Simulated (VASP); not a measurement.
# Cr: single point with PBE

Cr:

```
Cr
1.0
    -1.43801    1.43801    1.43801
     1.43801   -1.43801    1.43801
     1.43801    1.43801   -1.43801
Cr
1
Direct
  0.00000 0.00000 0.00000
```

| Item | Value |
| --- | --- |
| Program | VASP 6.6.1 |
| Task | single point |
| Functional | PBE |
| Potentials or basis | VASP PAW PBE potentials, release 64 (Cr_pv) |
| Cutoff | 500 eV |
| k mesh | 20 × 20 × 20 |
| Occupations | gaussian, width 0.1 eV |
| Spin | no spin polarisation |

| Item | Value |
| --- | --- |
| Pressure | -7.8 GPa |
| Band gap on the k mesh | zero (bands 6 and 7 overlap by 3.22 eV) |

Levels at points of the mesh, in eV from the Fermi level:
```
           k point  band 3  band 4  band 5  band 6  band 7  band 8  band 9  band 10
(0.00, 0.00, 0.00)  -42.78   -7.77   -0.89   -0.89   -0.89    1.09    1.09     7.08
(0.50, 0.00, 0.00)  -42.79   -4.30   -2.37    1.03    1.08    1.41    2.70     7.07
(0.50, 0.50, 0.50)  -43.36   -4.15   -4.15    2.33    2.33    2.33    7.07    10.33
```

Run time: 36 s on 1 thread of Intel Xeon 8481C (shared host), peak memory 0.14 GiB.

Caveat: the cell stands under tension; the run has no spin polarisation. Spin polarisation is off, so any magnetic state and its effect on volume and gap are missing.
